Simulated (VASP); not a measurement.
# Ir (Immm) in VASP: notebook, part 2 of 2

VASP 6.6.1.

## (3) Single point, PBE (uniaxial strain along a: -2.0 %)

Input file INCAR:

```
  ALGO = Fast
  EDIFF = 1E-7
  ENCUT = 520
  GGA = PE
  ISIF = 2
  ISMEAR = 0
  LASPH = True
  LCHARG = False
  LREAL = False
  LWAVE = False
  NBANDS = 16
  NELM = 80
  PREC = Accurate
  SIGMA = 0.1
```

Input file KPOINTS:

```
k-points
0
Gamma
  18 18 14
```

Input file POSCAR:

```
Ir
1.0
    1.8966197838      1.8966197838      0.0000000000
   -1.9450029416      1.9450029416      0.0000000000
    0.0000000000      0.0000000000      3.8900058831
Ir
2
Direct
    0.0000000000      0.0000000000      0.0000000000
    0.5000000000      0.5000000000      0.5000000000
```

Potentials or basis: VASP PAW PBE potentials, release 64 (Ir).

The run is started by

```
> cat potpaw_PBE.64/Ir/POTCAR > POTCAR
> mpirun -np 1 vasp_std > vasp.out
```

Wall time 3.4 min (1 thread of Intel Xeon Platinum 8488C (Sapphire Rapids), shared host); peak memory 0.4 GiB.

The run converged. Its results:

- Free energy: -17.6822 eV
- Pressure: 4.5 GPa
- Band gap on the k mesh: zero (bands 9 and 10 overlap by 3.30 eV)

Stress tensor (GPa, compression positive):
```
6.18 7.03 0.00
7.03 6.18 0.00
0.00 0.00 1.10
```

Levels at points of the mesh, in eV from the Fermi level:
```
           k point  band 7  band 8  band 9  band 10  band 11  band 12
(0.00, 0.00, 0.00)   -1.27   -1.06    0.86     1.43     1.43     1.53
(0.50, 0.00, 0.00)   -2.55   -2.55   -1.38    -1.38     3.19     3.19
(0.00, 0.50, 0.00)   -2.14   -2.14   -1.20    -1.20     2.61     2.61
(0.50, 0.50, 0.00)    1.36    1.36    1.54     1.54     1.80     1.80
(0.00, 0.00, 0.50)   -1.93   -1.93   -1.65    -1.65    -0.17    -0.17
(0.50, 0.00, 0.50)   -0.59   -0.59    0.76     0.76     1.04     1.04
(0.00, 0.50, 0.50)   -0.85   -0.85    0.78     0.78     0.90     0.90
(0.50, 0.50, 0.50)   -1.78   -1.78    1.52     1.52     8.27     8.27
```

Caveat: the cell differs from its parent crystal (uniaxial strain along a: -2.0 %); the stress differs along the axes, from 1 to 6 GPa; spin-orbit coupling is left out, which moves the levels of the heavy elements.

## (4) Single point, PBE (uniaxial strain along a: -1.0 %, then relaxed in part)

Input file INCAR:

```
SYSTEM = Ir
PREC = Accurate
ENCUT = 520
EDIFF = 1E-6
ISMEAR = 0
SIGMA = 0.1
LREAL = .False.
LASPH = .True.
NELM = 80
ALGO = Fast
ISIF = 2
LWAVE = .False.
LCHARG = .True.
GGA = PE
LELF = .True.
LVHAR = .True.
NBANDS = 16
```

Input file KPOINTS:

```
regular mesh
0
Gamma
  18 18 14
  0 0 0
```

Input file POSCAR:

```
Ir
1.0
    1.9159730469      1.9159730469      0.0000000000
   -1.9372341521      1.9372341521      0.0000000000
    0.0000000000      0.0000000000      3.8844865587
Ir
2
Direct
    0.0000000000      0.0000000000      0.0000000000
    0.5000000000      0.5000000000      0.5000000000
```

The run is started by

```
> cat potpaw_PBE.64/Ir/POTCAR > POTCAR
> mpirun -np 1 vasp_std > vasp.out
```

Wall time 3.2 min (1 thread of Intel Xeon Platinum 8488C (Sapphire Rapids), shared host); peak memory 0.39 GiB.

It converged, with:

| Item | Value |
| --- | --- |
| Free energy | -17.7000 eV |
| Pressure | 2.5 GPa |
| Band gap on the k mesh | zero (bands 9 and 10 overlap by 3.23 eV) |

Stress tensor (GPa, compression positive):
```
3.50 2.98 0.00
2.98 3.50 0.00
0.00 0.00 0.54
```

Levels at points of the mesh, in eV from the Fermi level:
```csv
k point,band 7,band 8,band 9,band 10,band 11,band 12
"(0.00, 0.00, 0.00)",-1.23,-1.10,0.84,1.41,1.42,1.59
"(0.50, 0.00, 0.00)",-2.43,-2.43,-1.34,-1.34,2.97,2.97
"(0.00, 0.50, 0.00)",-2.25,-2.25,-1.26,-1.26,2.71,2.71
"(0.50, 0.50, 0.00)",1.37,1.37,1.48,1.48,1.76,1.76
"(0.00, 0.00, 0.50)",-1.85,-1.85,-1.74,-1.74,-0.20,-0.20
"(0.50, 0.00, 0.50)",-0.66,-0.66,0.81,0.81,0.95,0.95
"(0.00, 0.50, 0.50)",-0.77,-0.77,0.83,0.83,0.86,0.86
"(0.50, 0.50, 0.50)",-1.76,-1.76,1.48,1.48,8.15,8.15
```

Caveat: the cell differs from its parent crystal (uniaxial strain along a: -1.0 %, then relaxed in part); spin-orbit coupling is left out, which moves the levels of the heavy elements.

## (5) Single point, PBE (uniaxial strain along a: +3.0 %, then relaxed in part)

Input file INCAR:

```
ALGO = Fast ; EDIFF = 1E-6
ENCUT = 520 ; GGA = PE
ISIF = 2 ; ISMEAR = 0
LASPH = T ; LCHARG = F
LREAL = F ; LWAVE = F
NBANDS = 16 ; NELM = 100
PREC = Accurate ; SIGMA = 0.1
```

Input file KPOINTS:

```
k-points
0
Gamma
  18 18 14
```

Input file POSCAR:

```
Ir
1.0
    1.9933860993      1.9933860993      0.0000000000
   -1.9287038105      1.9287038105      0.0000000000
    0.0000000000      0.0000000000      3.8307248390
Ir
2
Direct
    0.0000000000      0.0000000000      0.0000000000
    0.5000000000      0.5000000000      0.5000000000
```

The run is started by

```
> cat potpaw_PBE.64/Ir/POTCAR > POTCAR
> mpirun -np 1 vasp_std > vasp.out
```

Wall time 4.4 min (1 thread of Intel Xeon Platinum 8259CL at 2.50GHz (Skylake/Cascade Lake), shared host); peak memory 0.41 GiB.

The run converged. Its results:

```yaml
Free_energy: -17.6663 eV
Pressure: -4.3 GPa
Band_gap_on_the_k_mesh: zero (bands 9 and 10 overlap by 3.20 eV)
```

Stress tensor (GPa, compression positive):
```
-6.69 -7.16  0.00
-7.16 -6.69  0.00
 0.00  0.00  0.46
```

Levels at points of the mesh, in eV from the Fermi level:
```tsv
k point	band 5	band 6	band 7	band 8	band 9	band 10	band 11	band 12	band 13	band 14
(0.00, 0.00, 0.00)	-3.49	-3.49	-1.30	-0.92	0.79	1.38	1.41	2.05	10.39	10.64
(0.50, 0.00, 0.00)	-4.41	-4.41	-2.08	-2.08	-1.23	-1.23	2.17	2.17	11.53	11.53
(0.00, 0.50, 0.00)	-4.15	-4.15	-2.57	-2.57	-1.45	-1.45	2.90	2.90	11.78	11.78
(0.50, 0.50, 0.00)	0.74	0.74	1.28	1.28	1.49	1.49	1.57	1.57	9.80	9.80
(0.00, 0.00, 0.50)	-2.68	-2.68	-2.00	-2.00	-1.67	-1.67	-0.33	-0.33	17.12	17.12
(0.50, 0.00, 0.50)	-3.65	-3.65	-0.79	-0.79	0.56	0.56	0.99	0.99	6.66	6.66
(0.00, 0.50, 0.50)	-3.41	-3.41	-0.48	-0.48	0.85	0.85	0.93	0.93	7.12	7.12
(0.50, 0.50, 0.50)	-4.47	-4.47	-1.60	-1.60	1.22	1.22	7.63	7.63	8.80	8.80
```

Caveat: the cell differs from its parent crystal (uniaxial strain along a: +3.0 %, then relaxed in part); the stress differs along the axes, from -7 to 0 GPa; spin-orbit coupling is left out, which moves the levels of the heavy elements.

## (6) Single point, PBE (uniaxial strain along a: +3.0 %)

Input file INCAR:

```
SYSTEM = Ir
PREC = Accurate
ENCUT = 520
EDIFF = 1E-6
ISMEAR = 0
SIGMA = 0.1
LREAL = .False.
LASPH = .True.
NELM = 80
ALGO = Fast
ISIF = 2
LWAVE = .False.
LCHARG = .True.
GGA = PE
LELF = .True.
LVHAR = .True.
NBANDS = 16
```

Input file KPOINTS:

```
Automatic mesh
0
Gamma
  18 18 14
  0 0 0
```

Input file POSCAR:

```
Ir
1.0
    1.9933860993      1.9933860993      0.0000000000
   -1.9208113627      1.9208113627      0.0000000000
    0.0000000000      0.0000000000      3.8416227254
Ir
2
Direct
    0.0000000000      0.0000000000      0.0000000000
    0.5000000000      0.5000000000      0.5000000000
```

Potentials or basis: VASP PAW PBE potentials, release 64 (Ir).

The run is started by

```
> cat potpaw_PBE.64/Ir/POTCAR > POTCAR
> mpirun -np 1 vasp_std > vasp.out
```

Run time: 4 min. Hardware: 1 thread of Intel Xeon Platinum 8259CL at 2.50GHz (Skylake/Cascade Lake), shared host; peak memory 0.41 GiB.

The run converged. Its results:

* Free energy: -17.6652 eV
* Pressure: -3.8 GPa
* Band gap on the k mesh: zero (bands 9 and 10 overlap by 3.19 eV)

Stress tensor (GPa, compression positive):
```
-5.62 -8.27  0.00
-8.27 -5.62  0.00
 0.00  0.00 -0.26
```

Levels at points of the mesh, in eV from the Fermi level:
```csv
k point,band 5,band 6,band 7,band 8,band 9,band 10,band 11,band 12,band 13,band 14
"(0.00, 0.00, 0.00)",-3.55,-3.45,-1.26,-0.95,0.80,1.38,1.41,1.98,10.33,10.63
"(0.50, 0.00, 0.00)",-4.43,-4.43,-2.04,-2.04,-1.20,-1.20,2.17,2.17,11.45,11.45
"(0.00, 0.50, 0.00)",-4.14,-4.14,-2.60,-2.60,-1.45,-1.45,2.99,2.99,11.75,11.75
"(0.50, 0.50, 0.00)",0.74,0.74,1.32,1.32,1.47,1.47,1.60,1.60,9.86,9.86
"(0.00, 0.00, 0.50)",-2.72,-2.72,-2.01,-2.01,-1.63,-1.63,-0.31,-0.31,17.08,17.08
"(0.50, 0.00, 0.50)",-3.59,-3.59,-0.82,-0.82,0.56,0.56,0.99,0.99,6.64,6.64
"(0.00, 0.50, 0.50)",-3.43,-3.43,-0.47,-0.47,0.82,0.82,0.97,0.97,7.16,7.16
"(0.50, 0.50, 0.50)",-4.46,-4.46,-1.61,-1.61,1.25,1.25,7.70,7.70,8.79,8.79
```

Caveat: the cell differs from its parent crystal (uniaxial strain along a: +3.0 %); the stress differs along the axes, from -6 to -0 GPa; spin-orbit coupling is left out, which moves the levels of the heavy elements.

## (7) Overview

```csv
cell,further INCAR settings,gap on the mesh (eV),pressure (GPa)
"a = 2.682, b = 2.743, c = 3.898 Å, 2 atoms",ALGO = Fast; EDIFF = 1e-06; NBANDS = 16,none,4.8
"a = 2.682, b = 2.751, c = 3.890 Å, 2 atoms",ALGO = Fast; EDIFF = 1e-07; NBANDS = 16,none,4.5
"a = 2.710, b = 2.740, c = 3.884 Å, 2 atoms",ALGO = Fast; EDIFF = 1e-06; NBANDS = 16,none,2.5
"a = 2.819, b = 2.728, c = 3.831 Å, 2 atoms",ALGO = Fast; EDIFF = 1e-06; NBANDS = 16,none,-4.3
"a = 2.819, b = 2.716, c = 3.842 Å, 2 atoms",ALGO = Fast; EDIFF = 1e-06; NBANDS = 16,none,-3.8
```

Alike in all rows: task single point; level PBE; potentials or basis VASP PAW PBE potentials, release 64 (Ir); no spin polarisation; k mesh 18 × 18 × 14; cutoff (eV) 520; smearing gaussian 0.1 eV.

Caveats: spin-orbit coupling is left out, which moves the levels of the heavy elements; the stress differs along the axes, from 1 to 7 GPa (at least some runs); the stress differs along the axes, from 1 to 6 GPa (at least some runs); the stress differs along the axes, from -7 to 0 GPa (at least some runs); the stress differs along the axes, from -6 to -0 GPa (at least some runs).

Absolute energies hang on the potentials; compare differences alone.
